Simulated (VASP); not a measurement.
# Ga2Ge2O3 (P-3m1) in VASP: single point with PBE

Aim: the single point of Ga2Ge2O3 with PBE.

Program: VASP 6.6.1. These are calculated values, not measurements. Logs are shortened: lines on timing, memory, paths and dates and some standing lists are left out, and cuts for length are marked.

## 1. The cell of the first run

The structure is trigonal, space group P-3m1 (No. 164). The conventional cell has a = 3.623 Å, b = 3.623 Å, c = 9.140 Å, α = 90.00°, β = 90.00°, γ = 120.00°. Within 3.2 Å of Ga (site symmetry 3m) lie 6 O at 2.32 to 2.41 Å and 3 Ga at 3.18 Å. Within 2.4 Å of Ge (site symmetry 3m) lie 1 O at 1.84 Å and 3 Ge at 2.35 Å. Within 2.4 Å of O (site symmetry 3m) lie 1 Ge at 1.84 Å and 3 Ga at 2.32 Å. O (site symmetry -3m) has 6 Ga at 2.41 Å and 6 O at 3.03 Å within 3.2 Å.

The cell was generated, and may not be a known phase.

## 2. Single point, PBE

File INCAR:

```
SYSTEM = Ga2Ge2O3
  PREC = Accurate
  ENCUT = 600
  EDIFF = 1E-6
  ISMEAR = 0
  SIGMA = 0.15
  LREAL = .False.
  LASPH = .True.
  NELM = 120
  ALGO = Normal
  ISIF = 2
  LWAVE = .False.
  LCHARG = .False.
  GGA = PE
  NBANDS = 45
  GGA_COMPAT = .False.
```

File KPOINTS:

```
regular mesh
0
Gamma
  4 4 2
  0 0 0
```

File POSCAR:

```
Ga2Ge2O3
1.0
    3.6226175134     -0.0000000031      0.0000000000
   -1.8113087540      3.1372787963      0.0000000000
    0.0000000000      0.0000000000      9.1398952393
Ga Ge O
2 2 3
Direct
    0.6666666667      0.3333333333      0.8692764378
    0.3333333333      0.6666666667      0.1307235622
    0.3333333333      0.6666666667      0.5587853608
    0.6666666667      0.3333333333      0.4412146392
    0.3333333333      0.6666666667      0.7603770633
    0.6666666667      0.3333333333      0.2396229367
    0.0000000000      0.0000000000      0.0000000000
```

Potentials or basis: VASP PAW PBE potentials, release 64 (Ga_d, Ge_d, O).

Run with:

```console
cat potpaw_PBE.64/Ga_d/POTCAR potpaw_PBE.64/Ge_d/POTCAR potpaw_PBE.64/O/POTCAR > POTCAR
mpirun -np 1 vasp_std > vasp.out
```

OUTCAR:

```text
SYSTEM = Ga2Ge2O3
   PREC = Accurate
   ENCUT = 600
   EDIFF = 1E-6
   ISMEAR = 0
   LREAL = .False.
   LASPH = .True.
   NELM = 120
   ISIF = 2
   GGA = PE

 ion  position               nearest neighbor table
   1  0.667  0.333  0.869-   5 2.32   5 2.32   5 2.32   7 2.41   7 2.41   7 2.41
   2  0.333  0.667  0.131-   6 2.32   6 2.32   6 2.32   7 2.41   7 2.41   7 2.41
   3  0.333  0.667  0.559-   5 1.84   4 2.35   4 2.35   4 2.35
   4  0.667  0.333  0.441-   6 1.84   3 2.35   3 2.35   3 2.35
   5  0.333  0.667  0.760-   3 1.84   1 2.32   1 2.32   1 2.32
   6  0.667  0.333  0.240-   4 1.84   2 2.32   2 2.32   2 2.32
   7  0.000  0.000  0.000-   2 2.41   1 2.41   2 2.41   1 2.41   2 2.41   1 2.41

  LATTYP: Found a hexagonal cell.
 ALAT       =     3.6226175134
 C/A-ratio  =     2.5230086272

  Lattice vectors:

 A1 = (   3.6226175134,  -0.0000000031,   0.0000000000)
 A2 = (  -1.8113087540,   3.1372787963,   0.0000000000)
 A3 = (   0.0000000000,   0.0000000000,   9.1398952393)

Analysis of symmetry for initial positions (statically):
=====================================================================
 Subroutine PRICEL returns:
 Original cell was already a primitive cell.

 Routine SETGRP: Setting up the symmetry group for a
 hexagonal supercell.

 Subroutine GETGRP returns: Found 12 space group operations
 (whereof 12 operations were pure point group operations)
 out of a pool of 24 trial point group operations.

The static configuration has the point symmetry D_3d.

Analysis of symmetry for dynamics (positions and initial velocities):
=====================================================================
 Subroutine PRICEL returns:
 Original cell was already a primitive cell.

 Routine SETGRP: Setting up the symmetry group for a
 hexagonal supercell.

 Subroutine GETGRP returns: Found 12 space group operations
 (whereof 12 operations were pure point group operations)
 out of a pool of 24 trial point group operations.

The dynamic configuration has the point symmetry D_3d.

 Subroutine INISYM returns: Found 12 space group operations
 (whereof 12 operations are pure point group operations),
 and found     1 'primitive' translations

----------------------------------------------------------------------------------------

                                     Primitive cell

  volume of cell :     103.8764

  direct lattice vectors                    reciprocal lattice vectors
     3.622617513 -0.000000003  0.000000000     0.276043495  0.159373786  0.000000000
    -1.811308754  3.137278796  0.000000000     0.000000000  0.318747572  0.000000000
     0.000000000  0.000000000  9.139895239     0.000000000  0.000000000  0.109410444

  length of vectors
     3.622617513  3.622617513  9.139895239     0.318747572  0.318747572  0.109410444

  position of ions in fractional coordinates (direct lattice)
     0.666666667  0.333333333  0.869276438
     0.333333333  0.666666667  0.130723562
     0.333333333  0.666666667  0.558785361
     0.666666667  0.333333333  0.441214639
     0.333333333  0.666666667  0.760377063
     0.666666667  0.333333333  0.239622937
     0.000000000  0.000000000  0.000000000

  ion indices of the primitive-cell ions
   primitive index   ion index
                 1           1
                 2           2
                 3           3
                 4           4
                 5           5
                 6           6
                 7           7

----------------------------------------------------------------------------------------

 KPOINTS: regular mesh

Automatic generation of k-mesh.
 Grid dimensions read from file:
 generate k-points for:    4    4    2

 Generating k-lattice:

  Cartesian coordinates                     Fractional coordinates (reciprocal lattice)
     0.069010874  0.039843446  0.000000000     0.250000000  0.000000000  0.000000000
     0.000000000  0.079686893  0.000000000    -0.000000000  0.250000000  0.000000000
     0.000000000  0.000000000  0.054705222     0.000000000  0.000000000  0.500000000

  Length of vectors
     0.079686893  0.079686893  0.054705222

  Shift w.r.t. Gamma in fractional coordinates (k-lattice)
     0.000000000  0.000000000  0.000000000

 Subroutine IBZKPT returns following result:
 ===========================================

 Found      8 irreducible k-points:

 Following reciprocal coordinates:
            Coordinates               Weight
  0.000000  0.000000  0.000000      1.000000
  0.250000 -0.000000  0.000000      6.000000
  0.500000 -0.000000  0.000000      3.000000
  0.250000  0.250000  0.000000      6.000000
  0.000000  0.000000  0.500000      1.000000
  0.250000 -0.000000  0.500000      6.000000
  0.500000 -0.000000  0.500000      3.000000
  0.250000  0.250000  0.500000      6.000000
   k-points           NKPTS =      8   k-points in BZ     NKDIM =      8   number of bands    NBANDS=     45
   number of dos      NEDOS =    301   number of ions     NIONS =      7
   total plane-waves  NPLWV =  72000
   dimension x,y,z NGX =    30 NGY =   30 NGZ =   80
   dimension x,y,z NGXF=    60 NGYF=   60 NGZF=  160
   ions per type =               2   2   3
   NGX,Y,Z   is equivalent  to a cutoff of  13.77, 13.77, 14.55 a.u.
   NGXF,Y,Z  is equivalent  to a cutoff of  27.53, 27.53, 29.10 a.u.
 SYSTEM =  Ga2Ge2O3
   PREC   = accura    normal or accurate (medium, high low for compatibility)
   ISTART =      0    job   : 0-new  1-cont  2-samecut
   ICHARG =      2    charge: 1-file 2-atom 10-const
   ISPIN  =      1    spin polarized calculation?
   LNONCOLLINEAR =      F non collinear calculations
   LSORBIT =      F    spin-orbit coupling
   LASPH  =      T    aspherical Exc in radial PAW
   ENCUT  =  600.0 eV  44.10 Ry    6.64 a.u.   7.24  7.24 18.25*2*pi/ulx,y,z
   NELM   =    120;   NELMIN=  2; NELMDL= -5     # of ELM steps
   EDIFF  = 0.1E-05   stopping-criterion for ELM
   LREAL  =      F    real-space projection
[... 7 lines left out ...]
   TEBEG  =    0.0;   TEEND  =   0.0 temperature during run
   PSTRESS=    0.0 pullay stress
   NELECT =      72.0000    total number of electrons
   NUPDOWN=      -1.0000    fix difference up-down
   EMIN   =  10.00;   EMAX   =-10.00  energy-range for DOS
   EFERMI =   0.00;   METHOD = LEGACY
   ISMEAR =     0;   SIGMA  =   0.15  broadening in eV -4-tet -1-fermi 0-gaus
   EFERMI_NEDOS =   21; number of points for ismear=-14 and -15
   IALGO  =     38    algorithm
   IMIX   =      4    mixing-type and parameters
     AMIX     =   0.40;   BMIX     =  1.00
     AMIX_MAG =   1.60;   BMIX_MAG =  1.00
  volume/ion in A,a.u.               =      14.84       100.14
  Fermi-wavevector in a.u.,A,eV,Ry     =   1.448817  2.737866 28.559572  2.099069
  Thomas-Fermi vector in A             =   2.566614
   LORBIT       =      0    0 simple, 1 ext, 2 COOP (PROOUT), +10 PAW based schemes
   GGA     = PE    functional components
   LHFCALC =     F    Hartree Fock is set to
   AEXX    =    0.0000 exact exchange contribution
   IVDW    =     0    specifies the selected vdW correction
   LEPSILON=     F    determine dielectric tensor
   LRPA    =     F    only Hartree local field effects (RPA)
 non-spin polarized calculation
 Gauss-broadening in eV      SIGMA  =   0.15
  energy-cutoff  :      600.00
  volume of cell :      103.88
 maximum number of plane-waves:      3511
 NGX is ok and might be reduce to    30

 number of electron      71.9999972 magnetization

 Free energy of the ion-electron system (eV)
  ---------------------------------------------------
  ext. energy  EPLUGINS =         0.00000000
  ---------------------------------------------------
  free energy    TOTEN  =       -33.93095611 eV

  energy without entropy =      -33.90723174  energy(sigma->0) =      -33.91909392

 E-fermi :   5.4021     XC(G=0): -10.6851

 val. band max:        5.2608167650   @ k =   0.0000   0.0000   0.5000
 cond. band min:       5.4823263989   @ k =   0.2500   0.2500   0.5000
 fundamental gap:      0.2215096338
 Fermi energy:         5.4021321545

 k-point     1 :       0.0000    0.0000    0.0000
  band No.  band energies     occupation
      1     -20.0334      2.00000
      2     -20.0334      2.00000
      3     -19.9803      2.00000
      4     -19.9048      2.00000
      5     -19.9048      2.00000
      6     -19.8588      2.00000
[... 37 lines left out ...]
     44      10.7764      0.00000
     45      12.3497      0.00000

 k-point     2 :       0.2500   -0.0000    0.0000
  band No.  band energies     occupation
      1     -20.0290      2.00000
      2     -20.0152      2.00000
      3     -19.9528      2.00000
      4     -19.9066      2.00000
      5     -19.8605      2.00000
      6     -19.8394      2.00000
[... 37 lines left out ...]
     44      11.5960      0.00000
     45      11.6785      0.00000

 k-point     3 :       0.5000   -0.0000    0.0000
  band No.  band energies     occupation
      1     -20.0221      2.00000
      2     -19.9842      2.00000
      3     -19.9358      2.00000
      4     -19.9135      2.00000
      5     -19.7829      2.00000
      6     -19.7756      2.00000
[... 37 lines left out ...]
     44      11.5487      0.00000
     45      11.9406      0.00000

 k-point     4 :       0.2500    0.2500    0.0000
  band No.  band energies     occupation
      1     -20.0293      2.00000
      2     -19.9846      2.00000
      3     -19.9393      2.00000
      4     -19.8737      2.00000
      5     -19.8305      2.00000
      6     -19.7802      2.00000
[... 37 lines left out ...]
     44      11.5253      0.00000
     45      11.9582      0.00000

 k-point     5 :       0.0000    0.0000    0.5000
  band No.  band energies     occupation
      1     -20.0334      2.00000
      2     -20.0334      2.00000
      3     -19.9803      2.00000
      4     -19.9048      2.00000
      5     -19.9048      2.00000
      6     -19.8587      2.00000
[... 37 lines left out ...]
     44      11.0326      0.00000
     45      11.0326      0.00000

 k-point     6 :       0.2500   -0.0000    0.5000
  band No.  band energies     occupation
      1     -20.0290      2.00000
      2     -20.0152      2.00000
      3     -19.9528      2.00000
      4     -19.9066      2.00000
      5     -19.8605      2.00000
      6     -19.8393      2.00000
[... 37 lines left out ...]
     44      11.4110      0.00000
     45      12.1804      0.00000

 k-point     7 :       0.5000   -0.0000    0.5000
  band No.  band energies     occupation
      1     -20.0221      2.00000
      2     -19.9842      2.00000
      3     -19.9358      2.00000
      4     -19.9135      2.00000
      5     -19.7829      2.00000
      6     -19.7756      2.00000
[... 37 lines left out ...]
     44      11.9938      0.00000
     45      12.1009      0.00000

 k-point     8 :       0.2500    0.2500    0.5000
  band No.  band energies     occupation
      1     -20.0293      2.00000
      2     -19.9847      2.00000
      3     -19.9393      2.00000
      4     -19.8737      2.00000
      5     -19.8305      2.00000
      6     -19.7802      2.00000
[... 37 lines left out ...]
     44      11.3919      0.00000
     45      11.8601      0.00000

------------------------ aborting loop because EDIFF is reached ----------------------------------------

  FORCE on cell =-STRESS in cart. coord.  units (eV):
  Direction    XX          YY          ZZ          XY          YZ          ZX
  --------------------------------------------------------------------------------------
  -------------------------------------------------------------------------------------
  Total        0.0624217      0.0624217      0.1312385      0.0000000     -0.0000000     -0.0000000
  in kB        0.9627847      0.9627847      2.0242076      0.0000000     -0.0000000     -0.0000000
  external PRESSURE =       1.3165923 kB  Pullay stress =       0.0000000 kB

 VOLUME and BASIS-vectors are now :
 -----------------------------------------------------------------------------
  energy-cutoff  :      600.00
  volume of cell :      103.88
      direct lattice vectors                 reciprocal lattice vectors
     3.622617513 -0.000000003  0.000000000     0.276043495  0.159373786  0.000000000
    -1.811308754  3.137278796  0.000000000     0.000000000  0.318747572  0.000000000
     0.000000000  0.000000000  9.139895239     0.000000000  0.000000000  0.109410444

 POSITION                                       TOTAL-FORCE (eV/Angst)
 -----------------------------------------------------------------------------------
      1.81131      1.04576      7.94510        -0.000000     -0.000000      0.002987
      0.00000      2.09152      1.19480         0.000000     -0.000000     -0.002987
      0.00000      2.09152      5.10724         0.000000      0.000000     -0.032563
      1.81131      1.04576      4.03266        -0.000000      0.000000      0.032563
      0.00000      2.09152      6.94977         0.000000      0.000000      0.002623
      1.81131      1.04576      2.19013        -0.000000     -0.000000     -0.002623
      0.00000      0.00000      0.00000        -0.000000     -0.000000      0.000000
 -----------------------------------------------------------------------------------
    total drift:                               -0.000000      0.000000      0.000000

  FREE ENERGIE OF THE ION-ELECTRON SYSTEM (eV)
  ---------------------------------------------------
  free  energy   TOTEN  =       -33.9309561116 eV

  energy  without entropy=      -33.9072317373  energy(sigma->0) =      -33.91909392
```

It took 71 s on 1 thread of Intel Xeon 8481C, shared host; peak memory 0.27 GiB.

Results:

```yaml
Free_energy: -33.9310 eV
Pressure: 0.1 GPa
Largest_force: 0.033 eV/Å
Band_gap_on_the_k_mesh: zero (bands 36 and 37 overlap by 1.05 eV)
```

Forces in eV/Å, atoms in the order of the input:
```
Ga   0.000  0.000  0.003
Ga   0.000  0.000 -0.003
Ge   0.000  0.000 -0.033
Ge   0.000  0.000  0.033
O    0.000  0.000  0.003
O    0.000  0.000 -0.003
O    0.000  0.000  0.000
```

Stress tensor (GPa, compression positive):
```
0.10 0.00 0.00
0.00 0.10 0.00
0.00 0.00 0.20
```

Caveat: the k points lie up to 0.50 Å⁻¹ apart, too coarse for converged energies and pressures of a metal.

The gap in the log of VASP goes by the Fermi energy; the results here count the filled bands.